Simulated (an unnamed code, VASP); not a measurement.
## Sc2Al in VASP and in the unnamed code

The input INCAR:

```
  PREC = Accurate
  ENCUT = 520
  EDIFF = 1E-7
  ISMEAR = 0
  SIGMA = 0.1
  LREAL = False
  LASPH = True
  NELM = 60
  ALGO = Fast
  ISIF = 2
  LWAVE = False
  LCHARG = True
  GGA = PE
  LELF = True
  LVHAR = True
  NBANDS = 34
```

The input KPOINTS:

```
regular mesh
0
Gamma
  6 6 4
```

File POSCAR:

```
Sc2Al
1.0
    1.4618989700     -7.5962498600      0.0000000000
    1.4618989700      7.5962498600      0.0000000000
    0.0000000000      0.0000000000      4.7301495800
Sc Al
4 2
Direct
    0.9444444400      0.0555555600      0.2500000000
    0.6111111100      0.3888888900      0.2500000000
    0.3888888900      0.6111111100      0.7500000000
    0.0555555600      0.9444444400      0.7500000000
    0.2777777800      0.7222222200      0.2500000000
    0.7222222200      0.2777777800      0.7500000000
```

Input for the unnamed code:

```yaml
crystal:
  lattice:
    - [1.46189897, -7.59624986, 0.0]
    - [1.46189897, 7.59624986, 0.0]
    - [0.0, 0.0, 4.73014958]
  atoms:
    - { symbol: Sc, position: [0.94444444, 0.05555556, 0.25] }
    - { symbol: Sc, position: [0.61111111, 0.38888889, 0.25] }
    - { symbol: Sc, position: [0.38888889, 0.61111111, 0.75] }
    - { symbol: Sc, position: [0.05555556, 0.94444444, 0.75] }
    - { symbol: Al, position: [0.27777778, 0.72222222, 0.25] }
    - { symbol: Al, position: [0.72222222, 0.27777778, 0.75] }
basis:
  ecutwfc: 420
kpoints:
  mp_grid: { grid: [6, 6, 4] }
hamiltonian:
  xc: pbe
scf:
  occupations: { method: gaussian, width: 0.1 }
  lower_state_search: "off"
output:
  forces: true
  stress: true
  eigenvalues: true
```

Alike in both runs: task single point; functional PBE; k mesh 6 × 6 × 4; occupations gaussian, width 0.1 eV; no spin polarisation.

```csv
,VASP,unnamed code
version,VASP 6.6.1,unnamed code
potentials or method,"VASP PAW PBE potentials, release 64 (Sc_sv, Al), cutoff 520 eV","scalar-relativistic, plane waves, PAW"
valence electrons in the cell,50,50
```

```tsv
	VASP	unnamed code	unnamed code less VASP
gap on the k mesh at the Fermi level (eV)	none	none	-
pressure (GPa)	19.5	19.4	-0.13
traceless stress, the component that is largest in VASP (GPa)	-4.17	-4.17	-0.002
rms of the force components (eV/Å)	0.299	0.296	-0.0029
```

Atom by atom the forces differ by 0.003 eV/Å (rms over components). A gap of «none» marks a metal or a gap that the smearing closes. The functional is the same, so the differences come from potentials, cutoffs and numerics.

The k mesh is coarse, so the values compare programs but aren't converged.

How long it took:

- unnamed code: 10 s of wall time on 1 thread of an Intel Xeon Platinum 8488C (Sapphire Rapids), started by `dft run input.yaml --threads 1 --pin off --max-ram 2560MiB --backend cpu --events-out ev --progress --plain --runs-dir out`.

Each run was timed once on a shared host, so it is rough. A time includes anything else that the run computed. The unnamed code was a development build.
